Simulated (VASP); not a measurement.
# SnO (Cmme) in VASP: further runs

Runs on SnO. Level: LDA. Tasks: single point.

All numbers are computed with VASP 6.6.1; they aren't measurements. Logs are shortened: lines on timing, memory, paths and dates and some standing lists are left out, and cuts for length are marked.

### Step 1. The cell of the first run

It takes space group Cmme (No. 67, orthorhombic). Conventional cell: a = 5.323 Å, b = 5.431 Å, c = 4.836 Å, α = 90.00°, β = 90.00°, γ = 90.00°. Sn (site symmetry mm2) has 4 O at 2.22 Å within 2.9 Å. O (site symmetry 222) has 4 Sn at 2.22 Å and 4 O at 2.66 to 2.72 Å within 2.9 Å.

### Step 2. Single point, LDA (strain -0.0200 x Voigt [0, 0, 0, 0, 0, 1])

INCAR

```
SYSTEM = SnO
PREC     = Accurate       ! precision mode
ENCUT    = 520            ! plane-wave cutoff, eV
EDIFF    = 1E-6           ! SCF threshold, eV
ISMEAR   = 0              ! smearing method
SIGMA    = 0.03           ! smearing width, eV
LREAL    = .False.        ! projectors in reciprocal space
LASPH    = .True.         ! aspherical terms in the spheres
NELM     = 100            ! most SCF steps
ALGO     = Normal         ! electronic algorithm
ISIF     = 2              ! what is computed and relaxed
LWAVE    = .False.        ! write WAVECAR
LCHARG   = .False.        ! write CHGCAR
GGA      = CA             ! functional
NBANDS   = 28             ! bands
```

KPOINTS

```
Automatic mesh
0
Gamma
  10 10 8
  0 0 0
```

POSCAR

```
SnO
1.0
    3.8020000000     -0.0380200000      0.0000000000
   -0.0380200000      3.8020000000      0.0000000000
    0.0000000000      0.0000000000      4.8360000000
Sn O
2 2
Direct
    0.0000000000      0.5000000000      0.2385000000
    0.5000000000      0.0000000000      0.7615000000
    0.0000000000      0.0000000000      0.0000000000
    0.5000000000      0.5000000000      0.0000000000
```

Potentials or basis: VASP PAW LDA potentials, release 64 (Sn_d, O).

Launch:

```bash
$ cat potpaw_LDA.64/Sn_d/POTCAR potpaw_LDA.64/O/POTCAR > POTCAR
$ mpirun -np 1 vasp_std > vasp.out
```

OUTCAR:

```text
SYSTEM = SnO
   PREC = Accurate
   ENCUT = 520
   EDIFF = 1E-6
   ISMEAR = 0
   LREAL = .False.
   LASPH = .True.
   NELM = 100
   ISIF = 2
   GGA = CA

 ion  position               nearest neighbor table
   1  0.000  0.500  0.239-   3 2.22   4 2.22   3 2.22   4 2.22   2 3.52   2 3.52   2 3.56   2 3.56
                             2 3.67   2 3.67   2 3.71   2 3.71
   2  0.500  0.000  0.761-   3 2.22   4 2.22   4 2.22   3 2.22   1 3.52   1 3.52   1 3.56   1 3.56
                             1 3.67   1 3.67   1 3.71   1 3.71
   3  0.000  0.000  0.000-   1 2.22   2 2.22   1 2.22   2 2.22
   4  0.500  0.500  0.000-   1 2.22   2 2.22   2 2.22   1 2.22

  LATTYP: Found a base centered orthorhombic cell.
 ALAT       =     5.3230715645
 B/A-ratio  =     1.0202020202
 C/A-ratio  =     0.9084980244

  Lattice vectors:

 A1 = (   3.8020000000,  -0.0380200000,   0.0000000000)
 A2 = (  -0.0380200000,   3.8020000000,   0.0000000000)
 A3 = (   0.0000000000,   0.0000000000,   4.8360000000)

Analysis of symmetry for initial positions (statically):
=====================================================================
 Subroutine PRICEL returns:
 Original cell was already a primitive cell.

 Routine SETGRP: Setting up the symmetry group for a
 base centered orthorhombic supercell.

 Subroutine GETGRP returns: Found  8 space group operations
 (whereof  4 operations were pure point group operations)
 out of a pool of  8 trial point group operations.

The static configuration has the point symmetry D_2 .
 The point group associated with its full space group is D_2h.

Analysis of symmetry for dynamics (positions and initial velocities):
=====================================================================
 Subroutine PRICEL returns:
 Original cell was already a primitive cell.

 Routine SETGRP: Setting up the symmetry group for a
 base centered orthorhombic supercell.

 Subroutine GETGRP returns: Found  8 space group operations
 (whereof  4 operations were pure point group operations)
 out of a pool of  8 trial point group operations.

The dynamic configuration has the point symmetry D_2 .
 The point group associated with its full space group is D_2h.

 Subroutine INISYM returns: Found  8 space group operations
 (whereof  4 operations are pure point group operations),
 and found     1 'primitive' translations

----------------------------------------------------------------------------------------

                                     Primitive cell

  volume of cell :      69.8984

  direct lattice vectors                    reciprocal lattice vectors
     3.802000000 -0.038020000  0.000000000     0.263045768  0.002630458  0.000000000
    -0.038020000  3.802000000  0.000000000     0.002630458  0.263045768  0.000000000
     0.000000000  0.000000000  4.836000000     0.000000000  0.000000000  0.206782465

  length of vectors
     3.802190095  3.802190095  4.836000000     0.263058920  0.263058920  0.206782465

  position of ions in fractional coordinates (direct lattice)
     0.000000000  0.500000000  0.238500000
     0.500000000  0.000000000  0.761500000
     0.000000000  0.000000000  0.000000000
     0.500000000  0.500000000  0.000000000

  ion indices of the primitive-cell ions
   primitive index   ion index
                 1           1
                 2           2
                 3           3
                 4           4

----------------------------------------------------------------------------------------

 KPOINTS: Automatic mesh

Automatic generation of k-mesh.
 Grid dimensions read from file:
 generate k-points for:   10   10    8

 Generating k-lattice:

  Cartesian coordinates                     Fractional coordinates (reciprocal lattice)
     0.026304577  0.000263046  0.000000000     0.100000000  0.000000000  0.000000000
     0.000263046  0.026304577  0.000000000     0.000000000  0.100000000  0.000000000
     0.000000000  0.000000000  0.025847808     0.000000000  0.000000000  0.125000000

  Length of vectors
     0.026305892  0.026305892  0.025847808

  Shift w.r.t. Gamma in fractional coordinates (k-lattice)
     0.000000000  0.000000000  0.000000000

 Subroutine IBZKPT returns following result:
 ===========================================

 Found    155 irreducible k-points:

 Following reciprocal coordinates:
            Coordinates               Weight
  0.000000  0.000000  0.000000      1.000000
  0.100000  0.000000  0.000000      4.000000
  0.200000  0.000000  0.000000      4.000000
  0.300000 -0.000000  0.000000      4.000000
  0.400000 -0.000000  0.000000      4.000000
  0.500000 -0.000000  0.000000      2.000000
[... 16 lines left out ...]
  0.300000  0.300000  0.000000      2.000000
  0.400000  0.300000  0.000000      4.000000
 [... further k-points ...]
   k-points           NKPTS =    155   k-points in BZ     NKDIM =    155   number of bands    NBANDS=     28
   number of dos      NEDOS =    301   number of ions     NIONS =      4
   total plane-waves  NPLWV =  28224
   dimension x,y,z NGX =    28 NGY =   28 NGZ =   36
   dimension x,y,z NGXF=    56 NGYF=   56 NGZF=   72
   ions per type =               2   2
   NGX,Y,Z   is equivalent  to a cutoff of  12.24, 12.24, 12.38 a.u.
   NGXF,Y,Z  is equivalent  to a cutoff of  24.49, 24.49, 24.75 a.u.
 SYSTEM =  SnO
   PREC   = accura    normal or accurate (medium, high low for compatibility)
   ISTART =      0    job   : 0-new  1-cont  2-samecut
   ICHARG =      2    charge: 1-file 2-atom 10-const
   ISPIN  =      1    spin polarized calculation?
   LNONCOLLINEAR =      F non collinear calculations
   LSORBIT =      F    spin-orbit coupling
   LASPH  =      T    aspherical Exc in radial PAW
   ENCUT  =  520.0 eV  38.22 Ry    6.18 a.u.   7.07  7.07  8.99*2*pi/ulx,y,z
   NELM   =    100;   NELMIN=  2; NELMDL= -5     # of ELM steps
   EDIFF  = 0.1E-05   stopping-criterion for ELM
   LREAL  =      F    real-space projection
   EDIFFG = 0.1E-04   stopping-criterion for IOM
   NSW    =      0    number of steps for IOM
   IBRION =     -1    ionic relax: 0-MD 1-quasi-New 2-CG
   NFREE  =      0    steps in history (QN), initial steepest desc. (CG)
   ISIF   =      2    stress and relaxation
   ISYM   =      2    0-nonsym 1-usesym 2-fastsym
   POTIM  = 0.5000    time-step for ionic-motion
   TEBEG  =    0.0;   TEEND  =   0.0 temperature during run
   PSTRESS=    0.0 pullay stress
   NELECT =      40.0000    total number of electrons
   NUPDOWN=      -1.0000    fix difference up-down
   EMIN   =  10.00;   EMAX   =-10.00  energy-range for DOS
   EFERMI =   0.00;   METHOD = LEGACY
   ISMEAR =     0;   SIGMA  =   0.03  broadening in eV -4-tet -1-fermi 0-gaus
   EFERMI_NEDOS =   21; number of points for ismear=-14 and -15
   IALGO  =     38    algorithm
   IMIX   =      4    mixing-type and parameters
     AMIX     =   0.40;   BMIX     =  1.00
     AMIX_MAG =   1.60;   BMIX_MAG =  1.00
  volume/ion in A,a.u.               =      17.47       117.92
  Fermi-wavevector in a.u.,A,eV,Ry     =   1.359166  2.568451 25.134477  1.847332
  Thomas-Fermi vector in A             =   2.485937
   LORBIT       =      0    0 simple, 1 ext, 2 COOP (PROOUT), +10 PAW based schemes
   GGA     = CA    functional components
   LHFCALC =     F    Hartree Fock is set to
   AEXX    =    0.0000 exact exchange contribution
   IVDW    =     0    specifies the selected vdW correction
   LEPSILON=     F    determine dielectric tensor
   LRPA    =     F    only Hartree local field effects (RPA)
 non-spin polarized calculation
 Gauss-broadening in eV      SIGMA  =   0.03
  energy-cutoff  :      520.00
  volume of cell :       69.90
 maximum number of plane-waves:      1904
   NGX = 15   NGY = 15   NGZ = 17

 number of electron      39.9999994 magnetization

 Free energy of the ion-electron system (eV)
  ---------------------------------------------------
  ext. energy  EPLUGINS =         0.00000000
  ---------------------------------------------------
  free energy    TOTEN  =       -25.70206470 eV

  energy without entropy =      -25.70201675  energy(sigma->0) =      -25.70204073

 E-fermi :   6.8979     XC(G=0): -10.6789

 val. band max:        6.8601942037   @ k =   0.1000   0.0000   0.0000
 cond. band min:       6.9121272480   @ k =   0.5000   0.5000   0.0000
 fundamental gap:      0.0519330443
 Fermi energy:         6.8979319953

 k-point     1 :       0.0000    0.0000    0.0000
  band No.  band energies     occupation
      1     -14.9942      2.00000
      2     -14.5803      2.00000
      3     -14.5676      2.00000
      4     -14.5649      2.00000
      5     -14.5178      2.00000
      6     -14.5154      2.00000
[... 20 lines left out ...]
     27      13.6066      0.00000
     28      14.0302      0.00000

 k-point     2 :       0.1000    0.0000    0.0000
  band No.  band energies     occupation
      1     -14.9886      2.00000
      2     -14.5776      2.00000
      3     -14.5660      2.00000
      4     -14.5629      2.00000
      5     -14.5192      2.00000
      6     -14.5115      2.00000
[... 20 lines left out ...]
     27      13.7722      0.00000
     28      14.8416      0.00000

 k-point     3 :       0.2000    0.0000    0.0000
  band No.  band energies     occupation
      1     -14.9730      2.00000
      2     -14.6061      2.00000
      3     -14.5698      2.00000
      4     -14.5570      2.00000
      5     -14.5351      2.00000
      6     -14.5209      2.00000
[... 20 lines left out ...]
     27      13.9689      0.00000
     28      16.4220      0.00000

 k-point     4 :       0.3000   -0.0000    0.0000
  band No.  band energies     occupation
      1     -14.9482      2.00000
      2     -14.7027      2.00000
      3     -14.5581      2.00000
      4     -14.5480      2.00000
      5     -14.5293      2.00000
      6     -14.5245      2.00000
[... 578 lines left out ...]
     27      15.4421      0.00000
     28      15.5803      0.00000

 k-point    23 :       0.3000    0.3000    0.0000
  band No.  band energies     occupation
      1     -14.9471      2.00000
      2     -14.8185      2.00000
      3     -14.5474      2.00000
      4     -14.5302      2.00000
      5     -14.5260      2.00000
      6     -14.5245      2.00000
[... 20 lines left out ...]
     27      13.9801      0.00000
     28      15.4421      0.00000

 k-point    24 :       0.4000    0.3000    0.0000
  band No.  band energies     occupation
      1     -14.9390      2.00000
      2     -14.8713      2.00000
      3     -14.5345      2.00000
      4     -14.5318      2.00000
      5     -14.5281      2.00000
      6     -14.5202      2.00000
[... 20 lines left out ...]
     27      14.0305      0.00000
     28      14.9153      0.00000

 [... further k-points ...]

------------------------ aborting loop because EDIFF is reached ----------------------------------------

  FORCE on cell =-STRESS in cart. coord.  units (eV):
  Direction    XX          YY          ZZ          XY          YZ          ZX
  --------------------------------------------------------------------------------------
  -------------------------------------------------------------------------------------
  Total       -1.1193496     -1.1193496     -1.0616388      0.7317975      0.0000000      0.0000000
  in kB      -25.6572001    -25.6572001    -24.3343801     16.7739143      0.0000000      0.0000000
  external PRESSURE =     -25.2162601 kB  Pullay stress =       0.0000000 kB

 VOLUME and BASIS-vectors are now :
 -----------------------------------------------------------------------------
  energy-cutoff  :      520.00
  volume of cell :       69.90
      direct lattice vectors                 reciprocal lattice vectors
     3.802000000 -0.038020000  0.000000000     0.263045768  0.002630458  0.000000000
    -0.038020000  3.802000000  0.000000000     0.002630458  0.263045768  0.000000000
     0.000000000  0.000000000  4.836000000     0.000000000  0.000000000  0.206782465

 POSITION                                       TOTAL-FORCE (eV/Angst)
 -----------------------------------------------------------------------------------
     -0.01901      1.90100      1.15339        -0.000000      0.000000     -0.150664
      1.90100     -0.01901      3.68261        -0.000000      0.000000      0.150664
      0.00000      0.00000      0.00000         0.000000      0.000000      0.000000
      1.88199      1.88199      0.00000         0.000000      0.000000      0.000000
 -----------------------------------------------------------------------------------
    total drift:                                0.000000      0.000000      0.000000

  FREE ENERGIE OF THE ION-ELECTRON SYSTEM (eV)
  ---------------------------------------------------
  free  energy   TOTEN  =       -25.7020647040 eV

  energy  without entropy=      -25.7020167473  energy(sigma->0) =      -25.70204073
```

Run time: 5.7 min. Hardware: 1 thread of Intel Xeon 8259CL, shared host; peak memory 0.34 GiB.

Results:

| Property | Result |
| --- | --- |
| Free energy | -25.7021 eV |
| Pressure | -2.5 GPa |
| Largest force | 0.151 eV/Å |
| Band gap on the k mesh | 0.05 eV (least direct gap 1.88 eV) |

Forces on the atoms (eV/Å):
```
Sn   0.000  0.000 -0.151
Sn   0.000  0.000  0.151
O    0.000  0.000  0.000
O    0.000  0.000  0.000
```

Levels at points of the mesh, in eV from the valence-band top:
```csv
k point,band 17,band 18,band 19,band 20,band 21,band 22,band 23,band 24
"(0.00, 0.00, 0.00)",-3.46,-3.29,-3.01,-0.01,2.07,4.25,4.61,4.74
"(0.50, 0.00, 0.00)",-4.85,-4.85,-2.70,-2.70,3.14,3.14,5.83,5.83
"(0.50, 0.50, 0.00)",-2.57,-2.38,-1.93,-1.83,0.05,0.10,4.31,4.47
"(0.00, 0.00, 0.50)",-3.30,-3.11,-3.03,-2.19,1.55,2.84,2.97,3.66
"(0.50, 0.00, 0.50)",-4.81,-4.81,-1.72,-1.72,2.56,2.56,5.37,5.37
"(0.50, 0.50, 0.50)",-2.81,-2.57,-2.57,-2.38,2.34,2.38,3.96,4.04
```

Caveat: the cell differs from its parent crystal (strain -0.0200 x Voigt [0, 0, 0, 0, 0, 1]); semilocal functionals underestimate gaps, and a narrow one can read as zero; spin-orbit coupling is left out, which moves the levels of the heavy elements.

(Part 1 of 2 ends here.)
